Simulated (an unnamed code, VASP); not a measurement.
# LiMg6Mo: VASP beside the unnamed code

Contents of INCAR:

```
ALGO = Normal ; EDIFF = 1E-6
EDIFFG = -0.04 ; ENCUT = 600
GGA = PE ; IBRION = 2
ISIF = 3 ; ISMEAR = 0
LASPH = True ; LCHARG = False
LREAL = False ; LWAVE = False
NELM = 80 ; NSW = 90
PREC = Accurate ; SIGMA = 0.1
```

File KPOINTS:

```
k-points
0
Gamma
  3 3 3
```

File POSCAR:

```
LiMg6Mo
1.0
    4.0902296352      2.3614951810      2.6834285606
   -4.0902296352      2.3614951810      2.6834285606
    0.0000000000     -4.7229903618      2.6834285606
Li Mg Mo
1 6 1
Direct
    0.5000000000      0.5000000000      0.5000000000
    0.2650000000      0.2650000000      0.9260000000
    0.9260000000      0.2650000000      0.2650000000
    0.2650000000      0.9260000000      0.2650000000
    0.0740000000      0.7350000000      0.7350000000
    0.7350000000      0.7350000000      0.0740000000
    0.7350000000      0.0740000000      0.7350000000
    0.0000000000      0.0000000000      0.0000000000
```

Input for the unnamed code:

```yaml
crystal:
  lattice:
    - [4.0902296352, 2.361495181, 2.6834285606]
    - [-4.0902296352, 2.361495181, 2.6834285606]
    - [0.0, -4.7229903618, 2.6834285606]
  atoms:
    - { symbol: Li, position: [0.5, 0.5, 0.5] }
    - { symbol: Mg, position: [0.265, 0.265, 0.926] }
    - { symbol: Mg, position: [0.926, 0.265, 0.265] }
    - { symbol: Mg, position: [0.265, 0.926, 0.265] }
    - { symbol: Mg, position: [0.074, 0.735, 0.735] }
    - { symbol: Mg, position: [0.735, 0.735, 0.074] }
    - { symbol: Mg, position: [0.735, 0.074, 0.735] }
    - { symbol: Mo, position: [0.0, 0.0, 0.0] }
basis:
  ecutwfc: 420
kpoints:
  mp_grid: { grid: [3, 3, 3] }
hamiltonian:
  xc: pbe
scf:
  occupations: { method: gaussian, width: 0.1 }
  lower_state_search: "off"
output:
  forces: true
  stress: true
  eigenvalues: true
relax:
  adjacent_minimum: "off"
  f_tol: 0.04
  max_steps: 70
  cell: { stress_tol: 0.4 }
```

Alike in both runs: task relaxation of cell and atoms; functional PBE; k mesh 3 × 3 × 3; occupations gaussian, width 0.1 eV; no spin polarisation.

```csv
,VASP,unnamed code
version,VASP 6.6.1,unnamed code
potentials or method,"VASP PAW PBE potentials, release 64 (Li_sv, Mg, Mo_sv), cutoff 600 eV","scalar-relativistic, plane waves, PAW"
valence electrons in the cell,29,77
```

The unnamed code gave:

```
gap on the k mesh at the Fermi level, each at its own relaxed structure (eV)  : none
relaxed volume (Å³/atom)                                                      : 24.45
relaxed length of the cell vector where the two differ most in proportion (Å) : 5.814
```

Task: Which values does VASP return?

Result: gap on the k mesh at the Fermi level, each at its own relaxed structure (eV): none; relaxed volume (Å³/atom): 24.14; relaxed length of the cell vector where the two differ most in proportion (Å): 5.790.

A gap of «none» marks a metal or a gap that the smearing closes. VASP's potentials hold 29 valence electrons a cell and the unnamed code's 77, so a difference there can come from the potentials and not from the codes.

The k mesh is coarse, so the values compare programs but aren't converged. Noted on VASP's run: the cutoff is under 1.25 times that of the potentials, so the pressure is a little rough; the volume moved by over 15 %.

Time and hardware:

- unnamed code: 38 s of wall time on 1 thread of an Arm Neoverse V2, started by `dft run input.yaml --threads 1 --pin off --max-ram 2560MiB --backend cpu --events-out ev --progress --plain --runs-dir out`.

Each time is that of a single run on a shared host, so it is rough. The unnamed code's time covers its whole relaxation, of 14 steps. The unnamed code was a development build. These times show the scale of the cost.
